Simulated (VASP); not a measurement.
# AlNi (P4/mmm) in VASP: a series of runs, part 2 of 2

VASP 6.6.1. The steps go on from the part before.

**3. Single point, PBE, collinear spin, ferromagnetic start**

This run uses another cell than the first one, of 15.47 Å³/atom.

Input file INCAR:

```
SYSTEM = AlNi
PREC = Accurate ; ENCUT = 520
EDIFF = 1E-6 ; ISMEAR = 0
SIGMA = 0.1 ; LREAL = .False.
LASPH = .True. ; NELM = 150
ALGO = Fast ; ISIF = 2
LWAVE = .False. ; LCHARG = .False.
ISPIN = 2 ; MAGMOM = 0 2
LORBIT = 11 ; LMAXMIX = 4
GGA = PE ; NBANDS = 18
```

Input file KPOINTS:

```
regular mesh
0
Gamma
  6 6 6
  0 0 0
```

Input file POSCAR:

```
AlNi
1.0
    2.5813902102      0.0000000000      0.0000000000
    0.0000000000      2.5813902102      0.0000000000
    0.0000000000      0.0000000000      4.6444484213
Al Ni
1 1
Direct
    0.0000000000      0.0000000000      0.5000000000
    0.0000000000      0.0000000000      0.0000000000
```

Potentials or basis: VASP PAW PBE potentials, release 64 (Al, Ni).

The run is started by

```
> cat potpaw_PBE.64/Al/POTCAR potpaw_PBE.64/Ni/POTCAR > POTCAR
> mpirun -np 1 vasp_std > vasp.out
```

OUTCAR:

```text
SYSTEM = AlNi
   PREC = Accurate
   ENCUT = 520
   EDIFF = 1E-6
   ISMEAR = 0
   LREAL = .False.
   LASPH = .True.
   NELM = 150
   ISIF = 2
   ISPIN = 2
   LORBIT = 11
   GGA = PE

 ion  position               nearest neighbor table
   1  0.000  0.000  0.500-   2 2.32   2 2.32
   2  0.000  0.000  0.000-   1 2.32   1 2.32

  LATTYP: Found a simple tetragonal cell.
 ALAT       =     2.5813902102
 C/A-ratio  =     1.7992043214

  Lattice vectors:

 A1 = (   2.5813902102,   0.0000000000,   0.0000000000)
 A2 = (   0.0000000000,   2.5813902102,   0.0000000000)
 A3 = (   0.0000000000,   0.0000000000,   4.6444484213)

Analysis of symmetry for initial positions (statically):
=====================================================================
 Subroutine PRICEL returns:
 Original cell was already a primitive cell.

 Routine SETGRP: Setting up the symmetry group for a
 simple tetragonal supercell.

 Subroutine GETGRP returns: Found 16 space group operations
 (whereof 16 operations were pure point group operations)
 out of a pool of 16 trial point group operations.

The static configuration has the point symmetry D_4h.

Analysis of symmetry for dynamics (positions and initial velocities):
=====================================================================
 Subroutine PRICEL returns:
 Original cell was already a primitive cell.

 Routine SETGRP: Setting up the symmetry group for a
 simple tetragonal supercell.

 Subroutine GETGRP returns: Found 16 space group operations
 (whereof 16 operations were pure point group operations)
 out of a pool of 16 trial point group operations.

The dynamic configuration has the point symmetry D_4h.

Analysis of structural, dynamic, and magnetic symmetry:
=====================================================================
 Subroutine PRICEL returns:
 Original cell was already a primitive cell.

 Routine SETGRP: Setting up the symmetry group for a
 simple tetragonal supercell.

[... 150 lines left out ...]
  ext. energy  EPLUGINS =         0.00000000
  ---------------------------------------------------
  free energy    TOTEN  =        -8.33070060 eV

  energy without entropy =       -8.32133311  energy(sigma->0) =       -8.32601686

 E-fermi :   6.8208     XC(G=0): -10.7818

 val. band max:        6.8110436781   @ k =   0.5000   0.1667   0.1667
 cond. band min:       6.8485722760   @ k =   0.5000   0.3333   0.3333
 fundamental gap:      0.0375285979
 Fermi energy:         6.8207773409

 spin component 1

 k-point     1 :       0.0000    0.0000    0.0000
  band No.  band energies     occupation
      1      -2.8245      1.00000
      2       3.6323      1.00000
      3       4.1747      1.00000
      4       4.6168      1.00000
      5       6.0402      1.00000
      6       6.0402      1.00000
[... 493 lines left out ...]
     17      26.3962      0.00000
     18      26.7606      0.00000

 [... further k-points ...]

 spin component 2

 k-point     1 :       0.0000    0.0000    0.0000
  band No.  band energies     occupation
      1      -2.8231      1.00000
      2       3.6335      1.00000
      3       4.1750      1.00000
      4       4.6180      1.00000
      5       6.0433      1.00000
      6       6.0433      1.00000
[... 493 lines left out ...]
     17      26.3969      0.00000
     18      26.7611      0.00000

 [... further k-points ...]

------------------------ aborting loop because EDIFF is reached ----------------------------------------

  FORCE on cell =-STRESS in cart. coord.  units (eV):
  Direction    XX          YY          ZZ          XY          YZ          ZX
  --------------------------------------------------------------------------------------
  -------------------------------------------------------------------------------------
  Total        0.1048915      0.1048915      0.1429170      0.0000000     -0.0000000      0.0000000
  in kB        5.4301209      5.4301209      7.3986572      0.0000000     -0.0000000      0.0000000
  external PRESSURE =       6.0862996 kB  Pullay stress =       0.0000000 kB

 VOLUME and BASIS-vectors are now :
 -----------------------------------------------------------------------------
  energy-cutoff  :      520.00
  volume of cell :       30.95
      direct lattice vectors                 reciprocal lattice vectors
     2.581390210  0.000000000  0.000000000     0.387388159  0.000000000  0.000000000
     0.000000000  2.581390210  0.000000000     0.000000000  0.387388159  0.000000000
     0.000000000  0.000000000  4.644448421     0.000000000  0.000000000  0.215310820

 POSITION                                       TOTAL-FORCE (eV/Angst)
 -----------------------------------------------------------------------------------
      0.00000      0.00000      2.32222         0.000000      0.000000      0.000000
      0.00000      0.00000      0.00000         0.000000      0.000000      0.000000
 -----------------------------------------------------------------------------------
    total drift:                                0.000000      0.000000     -0.000000

  FREE ENERGIE OF THE ION-ELECTRON SYSTEM (eV)
  ---------------------------------------------------
  free  energy   TOTEN  =        -8.3307006044 eV

  energy  without entropy=       -8.3213331149  energy(sigma->0) =       -8.32601686

 total charge

# of ion       s       p       d       tot
------------------------------------------
    1        0.479   0.363   0.000   0.842
    2        0.446   0.314   8.418   9.178
--------------------------------------------------
tot          0.924   0.677   8.418  10.019

 magnetization (x)

# of ion       s       p       d       tot
------------------------------------------
    1        0.000   0.000   0.000   0.000
    2        0.000   0.000   0.002   0.002
--------------------------------------------------
tot          0.000   0.000   0.002   0.002
```

stdout:

```text
POSCAR found type information on POSCAR AlNi
 POSCAR found :  2 types and       2 ions
 scaLAPACK will be used
 LDA part: xc-table for (Slater+PW92), standard interpolation
 POSCAR, INCAR and KPOINTS ok, starting setup
 FFT: planning ... GRIDC
 FFT: planning ... GRID_SOFT
 FFT: planning ... GRID
 WAVECAR not read
 entering main loop
WARNING in EDDRMM: call to ZHEGV failed, returncode =   6  3     18
```

Run time: 35 s. Hardware: 1 thread of Intel Xeon Platinum 8488C (Sapphire Rapids), shared host; peak memory 0.16 GiB.

What came out:

```
Free energy                                           : -8.3307 eV
Pressure                                              : 0.6 GPa
Net moment                                            : 0.00 μB per cell
Valence electrons inside the program's atomic spheres : Al 0.84; Ni 9.18
```

Stress tensor (GPa, compression positive):
```
0.54 0.00 0.00
0.00 0.54 0.00
0.00 0.00 0.74
```

Levels at points of the mesh, in eV from the Fermi level:
Spin up:
```
           k point  band 3  band 4  band 5  band 6  band 7  band 8  band 9  band 10  band 11  band 12
(0.00, 0.00, 0.00)   -2.65   -2.20   -0.78   -0.78   -0.14   -0.10    9.56    11.35    11.35    14.93
(0.50, 0.00, 0.00)   -2.45   -2.10   -0.74   -0.67    0.33    1.60    3.47     5.60     6.10    15.71
(0.50, 0.50, 0.00)   -1.87   -1.87    0.29    0.29    0.32    3.45    4.06     5.82     8.08     8.08
(0.00, 0.00, 0.50)   -2.52   -2.19   -0.79   -0.79   -0.10    5.77    8.14     9.46    12.27    12.27
(0.50, 0.00, 0.50)   -2.88   -2.05   -0.73   -0.67   -0.45   -0.19    1.88    10.09    11.13    13.30
(0.50, 0.50, 0.50)   -2.27   -1.79    0.32    1.97    1.97    2.76    3.23     4.22     4.22     6.13
```
Spin down:
```
           k point  band 5  band 6  band 7  band 8  band 9  band 10
(0.00, 0.00, 0.00)   -0.78   -0.78   -0.14   -0.10    9.56    11.35
(0.50, 0.00, 0.00)   -0.73   -0.67    0.34    1.60    3.47     5.60
(0.50, 0.50, 0.00)    0.29    0.29    0.32    3.46    4.06     5.82
(0.00, 0.00, 0.50)   -0.79   -0.79   -0.10    5.77    8.14     9.46
(0.50, 0.00, 0.50)   -0.73   -0.67   -0.44   -0.19    1.88    10.09
(0.50, 0.50, 0.50)    0.32    1.97    1.97    2.76    3.23     4.22
```

Caveat: the k points lie up to 0.41 Å⁻¹ apart; the moments typed at the start vanished in this run.

**4. Relaxation of cell and atoms, PBE, collinear spin, ferromagnetic start**

Input file INCAR:

```
ALGO     = Fast           # electronic algorithm
EDIFF    = 1E-6           # SCF threshold, eV
EDIFFG   = -0.04          # ionic threshold
ENCUT    = 600            # plane-wave cutoff, eV
GGA      = PE             # functional
IBRION   = 2              # ionic algorithm
ISIF     = 3              # what is computed and relaxed
ISMEAR   = 0              # smearing method
ISPIN    = 2              # spin polarisation
LASPH    = T              # aspherical terms in the spheres
LCHARG   = F              # write CHGCAR
LMAXMIX  = 4              # l up to which the mixer works
LORBIT   = 11             # projections on sites
LREAL    = F              # projectors in reciprocal space
LWAVE    = F              # write WAVECAR
MAGMOM   = 0 2            # initial moments
NELM     = 150            # most SCF steps
NSW      = 90             # ionic steps
PREC     = Accurate       # precision mode
SIGMA    = 0.1            # smearing width, eV
```

Input file KPOINTS:

```
k-points
0
Gamma
  6 6 6
```

Input file POSCAR:

```
AlNi
1.0
    2.8113975100      0.0000000000      0.0000000000
    0.0000000000      2.8113975100      0.0000000000
    0.0000000000      0.0000000000      3.1416997200
Al Ni
1 1
Direct
    0.0000000000      0.0000000000      0.5000000000
    0.0000000000      0.0000000000      0.0000000000
```

Potentials or basis: VASP PAW PBE potentials, release 64 (Al, Ni).

The run is started by

```
> cat potpaw_PBE.64/Al/POTCAR potpaw_PBE.64/Ni/POTCAR > POTCAR
> mpirun -np 1 vasp_std > vasp.out
```

OUTCAR:

```text
EDIFF = 1E-6
   EDIFFG = -0.04
   ENCUT = 600
   GGA = PE
   IBRION = 2
   ISIF = 3
   ISMEAR = 0
   ISPIN = 2
   LASPH = T
   LORBIT = 11
   LREAL = F
   NELM = 150
   NSW = 90
   PREC = Accurate

 ion  position               nearest neighbor table
   1  0.000  0.000  0.500-   2 1.57   2 1.57   2 3.22   2 3.22   2 3.22   2 3.22   2 3.22   2 3.22
                             2 3.22   2 3.22
   2  0.000  0.000  0.000-   1 1.57   1 1.57   1 3.22   1 3.22   1 3.22   1 3.22   1 3.22   1 3.22
                             1 3.22   1 3.22

 -----------------------------------------------------------------------------
|                                                                             |
|           W    W    AA    RRRRR   N    N  II  N    N   GGGG   !!!           |
|           W    W   A  A   R    R  NN   N  II  NN   N  G    G  !!!           |
|           W    W  A    A  R    R  N N  N  II  N N  N  G       !!!           |
|           W WW W  AAAAAA  RRRRR   N  N N  II  N  N N  G  GGG   !            |
|           WW  WW  A    A  R   R   N   NN  II  N   NN  G    G                |
|           W    W  A    A  R    R  N    N  II  N    N   GGGG   !!!           |
|                                                                             |
|     The distance between some ions is very small. Please check the          |
|     nearest-neighbor list in the OUTCAR file.                               |
|     I HOPE YOU KNOW WHAT YOU ARE DOING!                                     |
|                                                                             |
 -----------------------------------------------------------------------------

  LATTYP: Found a simple tetragonal cell.
 ALAT       =     2.8113975100
 C/A-ratio  =     1.1174868402

  Lattice vectors:

 A1 = (   2.8113975100,   0.0000000000,   0.0000000000)
 A2 = (   0.0000000000,   2.8113975100,   0.0000000000)
 A3 = (   0.0000000000,   0.0000000000,   3.1416997200)

Analysis of symmetry for initial positions (statically):
=====================================================================
 Subroutine PRICEL returns:
 Original cell was already a primitive cell.

 Routine SETGRP: Setting up the symmetry group for a
 simple tetragonal supercell.

 Subroutine GETGRP returns: Found 16 space group operations
 (whereof 16 operations were pure point group operations)
 out of a pool of 16 trial point group operations.

The static configuration has the point symmetry D_4h.

Analysis of symmetry for dynamics (positions and initial velocities):
=====================================================================
 Subroutine PRICEL returns:
 Original cell was already a primitive cell.

 Routine SETGRP: Setting up the symmetry group for a
 simple tetragonal supercell.

 Subroutine GETGRP returns: Found 16 space group operations
 (whereof 16 operations were pure point group operations)
 out of a pool of 16 trial point group operations.

The dynamic configuration has the point symmetry D_4h.

Analysis of structural, dynamic, and magnetic symmetry:
=====================================================================
 Subroutine PRICEL returns:
 Original cell was already a primitive cell.

 Routine SETGRP: Setting up the symmetry group for a
 simple tetragonal supercell.

 Subroutine GETGRP returns: Found 16 space group operations
 (whereof 16 operations were pure point group operations)
 out of a pool of 16 trial point group operations.

The overall configuration has the point symmetry D_4h.

[... 91 lines left out ...]
   ICHARG =      2    charge: 1-file 2-atom 10-const
   ISPIN  =      2    spin polarized calculation?
   LNONCOLLINEAR =      F non collinear calculations
   LSORBIT =      F    spin-orbit coupling
   LASPH  =      T    aspherical Exc in radial PAW
   ENCUT  =  600.0 eV  44.10 Ry    6.64 a.u.   5.62  5.62  6.27*2*pi/ulx,y,z
   NELM   =    150;   NELMIN=  2; NELMDL= -5     # of ELM steps
   EDIFF  = 0.1E-05   stopping-criterion for ELM
   LREAL  =      F    real-space projection
   EDIFFG = -.4E-01   stopping-criterion for IOM
   NSW    =     90    number of steps for IOM
   IBRION =      2    ionic relax: 0-MD 1-quasi-New 2-CG
   NFREE  =      1    steps in history (QN), initial steepest desc. (CG)
   ISIF   =      3    stress and relaxation
   ISYM   =      2    0-nonsym 1-usesym 2-fastsym
   POTIM  = 0.5000    time-step for ionic-motion
   TEBEG  =    0.0;   TEEND  =   0.0 temperature during run
   PSTRESS=    0.0 pullay stress
   NELECT =      13.0000    total number of electrons
   NUPDOWN=      -1.0000    fix difference up-down
   EMIN   =  10.00;   EMAX   =-10.00  energy-range for DOS
   EFERMI =   0.00;   METHOD = LEGACY
   ISMEAR =     0;   SIGMA  =   0.10  broadening in eV -4-tet -1-fermi 0-gaus
   EFERMI_NEDOS =   21; number of points for ismear=-14 and -15
   IALGO  =     68    algorithm
   IMIX   =      4    mixing-type and parameters
     AMIX     =   0.40;   BMIX     =  1.00
     AMIX_MAG =   1.60;   BMIX_MAG =  1.00
  volume/ion in A,a.u.               =      12.42        83.79
  Fermi-wavevector in a.u.,A,eV,Ry     =   1.319430  2.493360 23.686307  1.740894
  Thomas-Fermi vector in A             =   2.449328
   LORBIT       =     11    0 simple, 1 ext, 2 COOP (PROOUT), +10 PAW based schemes
   GGA     = PE    functional components
   LHFCALC =     F    Hartree Fock is set to
   AEXX    =    0.0000 exact exchange contribution
   IVDW    =     0    specifies the selected vdW correction
   LEPSILON=     F    determine dielectric tensor
   LRPA    =     F    only Hartree local field effects (RPA)
 conjugate gradient relaxation of ions
 spin polarized calculation
 RMM-DIIS sequential band-by-band and
 Gauss-broadening in eV      SIGMA  =   0.10
  energy-cutoff  :      600.00
  volume of cell :       24.83
 maximum number of plane-waves:       848
 NGX is ok and might be reduce to    24

--------------------------------------- Ionic step        1  -------------------------------------------

 number of electron      12.9999996 magnetization      -0.0005960

 number of electron      12.9999996 magnetization       0.0004538

 Free energy of the ion-electron system (eV)
  ---------------------------------------------------
  ext. energy  EPLUGINS =         0.00000000
  ---------------------------------------------------
  free energy    TOTEN  =         1.54602948 eV

  energy without entropy =        1.55069451  energy(sigma->0) =        1.54836200

------------------------ aborting loop because EDIFF is reached ----------------------------------------

  FORCE on cell =-STRESS in cart. coord.  units (eV):
  Direction    XX          YY          ZZ          XY          YZ          ZX
  --------------------------------------------------------------------------------------
  -------------------------------------------------------------------------------------
  Total       -1.9319273     -1.9319273     63.5056677      0.0000000      0.0000000      0.0000000
  in kB     -124.6499666   -124.6499666   4097.4520867      0.0000000      0.0000000      0.0000000
  external PRESSURE =    1282.7173845 kB  Pullay stress =       0.0000000 kB
[... 1458 lines left out ...]
  band No.  band energies     occupation
      1       0.9990      1.00000
      2       1.6597      1.00000
      3       3.2133      1.00000
      4       3.4733      1.00000
      5       4.0561      1.00000
      6       4.4441      1.00000
      7       4.4451      1.00000
      8       6.2178      0.00000
      9       6.4010      0.00000
     10      12.6052      0.00000
     11      14.1379      0.00000

 [... further k-points ...]

[... ionic steps 4 to 10 ...]

--------------------------------------- Ionic step       11  -------------------------------------------

 number of electron      12.9999987 magnetization      -0.0000053

 number of electron      12.9999987 magnetization       0.0000006
[... 71 lines left out ...]
 number of electron      12.9999980 magnetization      -0.0000024

 number of electron      12.9999980 magnetization       0.0000001

 Free energy of the ion-electron system (eV)
  ---------------------------------------------------
  ext. energy  EPLUGINS =         0.00000000
  ---------------------------------------------------
  free energy    TOTEN  =        -8.32330607 eV

  energy without entropy =       -8.31370334  energy(sigma->0) =       -8.31850470

 E-fermi :   6.8281     XC(G=0): -10.7853

 val. band max:        6.8205817242   @ k =   0.5000   0.1667   0.1667
 cond. band min:       6.8533387401   @ k =   0.5000   0.3333   0.3333
 fundamental gap:      0.0327570160
 Fermi energy:         6.8281060199
[... 707 lines left out ...]
  FREE ENERGIE OF THE ION-ELECTRON SYSTEM (eV)
  ---------------------------------------------------
  free  energy   TOTEN  =        -8.3233060660 eV

  energy  without entropy=       -8.3137033405  energy(sigma->0) =       -8.31850470

 reached required accuracy - stopping structural energy minimisation

 total charge

# of ion       s       p       d       tot
------------------------------------------
    1        0.479   0.364   0.000   0.843
    2        0.446   0.314   8.412   9.173
--------------------------------------------------
tot          0.925   0.678   8.412  10.016

 magnetization (x)

# of ion       s       p       d       tot
------------------------------------------
    1       -0.000  -0.000   0.000  -0.000
    2        0.000  -0.000  -0.000  -0.000
--------------------------------------------------
tot         -0.000  -0.000  -0.000  -0.000
```

Run time: 5.4 min. Hardware: 1 thread of Intel Xeon Platinum 8488C (Sapphire Rapids), shared host; peak memory 0.19 GiB.

Results:

```yaml
Free_energy: -8.3233 eV
Relaxed_volume: 15.47 Å³/atom
Relaxed_cell: a = 2.579 Å, b = 2.579 Å, c = 4.650 Å, α = 90.00°, β = 90.00°, γ = 90.00°
Space_group_after_relaxing_to_0.1_Å: P4/mmm (No. 123)
Energy_gained_by_relaxing: 4934.7 meV/atom
Ionic_steps: 13
Pressure_after_relaxing: 0.0 GPa
Net_moment: 0.00 μB per cell
Valence_electrons_inside_the_program's_atomic_spheres: Al 0.84; Ni 9.17
```

The path:
| step | energy change (eV) | largest force (eV/Å) | pressure (GPa) | volume (Å³) |
| --- | --- | --- | --- | --- |
| 1 | 0.0000 | 0.0000 | 128.27 | 24.83 |
| 2 | -3.0712 | 0.0000 | -37.68 | 57.15 |
| 3 | -6.7792 | 0.0000 | 0.15 | 40.32 |
| 4 | -9.3147 | 0.0000 | -13.98 | 40.02 |
| 5 | -9.0744 | 0.0000 | 8.48 | 32.60 |
| 6 | -9.6285 | 0.0000 | -10.77 | 37.27 |
| 7 | -9.6890 | 0.0000 | -4.21 | 34.73 |
| 8 | -9.7068 | 0.0000 | -6.93 | 35.62 |
| 9 | -9.7072 | 0.0000 | -6.40 | 35.41 |
| 10 | -9.8441 | 0.0000 | -2.75 | 32.41 |
| 11 | -9.8680 | 0.0000 | 0.23 | 30.91 |
| 12 | -9.8681 | 0.0000 | 0.66 | 30.73 |
| 13 | -9.8693 | 0.0000 | 0.00 | 30.93 |

Final structure:
```xyz
2
Lattice="2.5790 0.0000 0.0000 0.0000 2.5790 0.0000 0.0000 0.0000 4.6502" Properties=species:S:1:pos:R:3 pbc="T T T"
Al    0.0000    0.0000    2.3251
Ni    2.5790    2.5790    0.0000
```

Caveat: the k points lie up to 0.41 Å⁻¹ apart in the final cell; the volume moved by over 15 % at a fixed basis, so the end points are rough; the moments typed at the start vanished in this run.
